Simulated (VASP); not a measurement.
Input of a VASP 6.6.1 run:

Contents of INCAR:

```
PREC     = Accurate       # precision mode
ENCUT    = 400            # plane-wave cutoff, eV
EDIFF    = 1E-6           # SCF threshold, eV
ISMEAR   = 0              # smearing method
SIGMA    = 0.04           # smearing width, eV
LREAL    = F              # projectors in reciprocal space
LASPH    = T              # aspherical terms in the spheres
NELM     = 120            # most SCF steps
ALGO     = Normal         # electronic algorithm
ISIF     = 2              # what is computed and relaxed
LWAVE    = F              # write WAVECAR
LCHARG   = F              # write CHGCAR
LDIPOL   = T            
IDIPOL   = 3            
DIPOL    = 0.5 0.5 0.374
GGA      = PS             # functional
IVDW     = 13             # dispersion correction
NBANDS   = 20             # bands
GGA_COMPAT= F            
NELMDL   = -8
```

The input KPOINTS:

```
regular mesh
0
Gamma
  12 12 1
```

POSCAR

```
MoSeS
1.0
    3.1874515165      0.0000000000      0.0000000000
   -1.5937257583      2.7604139866      0.0000000000
    0.0000000000      0.0000000000     24.6000000000
S Mo Se
1 1 1
Direct
    0.6666666667      0.3333333333      0.3096266627
    0.3333333333      0.6666666667      0.3716863287
    0.6666666667      0.3333333333      0.4408234980
```

Potentials or basis: VASP PAW PBE potentials, release 64 (S, Mo_sv, Se).

Run with:

```bash
$ cat potpaw_PBE.64/S/POTCAR potpaw_PBE.64/Mo_sv/POTCAR potpaw_PBE.64/Se/POTCAR > POTCAR
$ mpirun -np 1 vasp_std > vasp.out
```

Problem. Estimate the dispersion energy per atom.

Solution. -0.180 eV.

Problem. Estimate the largest force.

Solution. 0.044 eV/Å.

Problem. Predict the band gap on the k mesh.

Solution. 1.74 eV, indirect (least direct gap 1.76 eV).

Forces in eV/Å, atoms in the order of the input:
```
S    0.000  0.000 -0.014
Mo   0.000  0.000 -0.030
Se   0.000  0.000  0.044
```

Caveat: the PAW data sets were made with another functional, which shifts forces and pressure a little.

Run time: the PBEsol+D4 single point behind this (3 atoms in its input) took 2.9 min of wall time on one MPI rank of AMD EPYC 7R43 (Zen 3). The host was shared with other jobs, which can slow a run.
